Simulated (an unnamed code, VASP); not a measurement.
# Sb in VASP and in the unnamed code

Contents of INCAR:

```
SYSTEM = Sb
  PREC = Accurate
  ENCUT = 520
  EDIFF = 1E-6
  ISMEAR = -1
  SIGMA = 0.1
  LREAL = .False.
  LASPH = .True.
  NELM = 80
  ALGO = Normal
  ISIF = 2
  LWAVE = .False.
  LCHARG = .True.
  GGA = CA
  LELF = .True.
  LVHAR = .True.
  NBANDS = 12
```

KPOINTS

```
regular mesh
0
Gamma
  7 7 7
  0 0 0
```

Contents of POSCAR:

```
Sb
1.0
    2.1456002536      1.2387628840      3.6587425366
   -2.1456002536      1.2387628840      3.6587425366
    0.0000000000     -2.4775257680      3.6587425366
Sb
2
Direct
    0.2359371474      0.2359371474      0.2359371474
    0.7640628526      0.7640628526      0.7640628526
```

Input for the unnamed code:

```yaml
crystal:
  lattice:
    - [2.1456002536, 1.238762884, 3.6587425366]
    - [-2.1456002536, 1.238762884, 3.6587425366]
    - [0.0, -2.477525768, 3.6587425366]
  atoms:
    - { symbol: Sb, position: [0.2359371474, 0.2359371474, 0.2359371474] }
    - { symbol: Sb, position: [0.7640628526, 0.7640628526, 0.7640628526] }
hamiltonian:
  xc: lda
  pseudopotentials:
    kind: paw
    paw:
      Sb: "pseudopotentials/Sb.paw"
basis:
  ecutwfc: 420
  fft_grid_basis: typed
kpoints:
  mp_grid: { grid: [7, 7, 7], shift: [0, 0, 0] }
magnetization:
  spin_polarized: false
scf:
  occupations: { method: fermi_dirac, width: 0.1 }
  lower_state_search: "off"
output:
  stress: true
```

Alike in both runs: task single point; functional LDA; k mesh 7 × 7 × 7; occupations fermi-dirac, width 0.1 eV; no spin polarisation.

|  | VASP | unnamed code |
| --- | --- | --- |
| version | VASP 6.6.1 | unnamed code |
| potentials or method | VASP PAW LDA potentials, release 64 (Sb), cutoff 520 eV | plane waves (420 eV) with PAW, scalar-relativistic |
| valence electrons in the cell | 10 | 30 |

|  | VASP | unnamed code | unnamed code less VASP |
| --- | --- | --- | --- |
| pressure (GPa) | 0.4 | 0.1 | -0.30 |
| traceless stress, the component that is largest in VASP (GPa) | -0.15 | -0.09 | +0.053 |

LDA's correlation is that of Perdew and Zunger in VASP and of Perdew and Wang (1992) in the unnamed code. VASP's potentials hold 10 valence electrons a cell and the unnamed code's 30, so a difference there can come from the potentials and not from the codes.

Neither program's run includes spin-orbit coupling.

How long it took:

- unnamed code: 2 s of wall time on 2 threads of an Intel Xeon Platinum 8259CL (Skylake/Cascade Lake), started by `dft run input.yaml --threads 2 --pin off --max-ram 5120MiB --backend cpu --events-out ev --progress --plain --runs-dir out`.

Each time is that of a single run on a host shared with other jobs, which can slow it. A run may also have computed things that aren't shown. The unnamed code was a development build. These times show the scale of the cost.
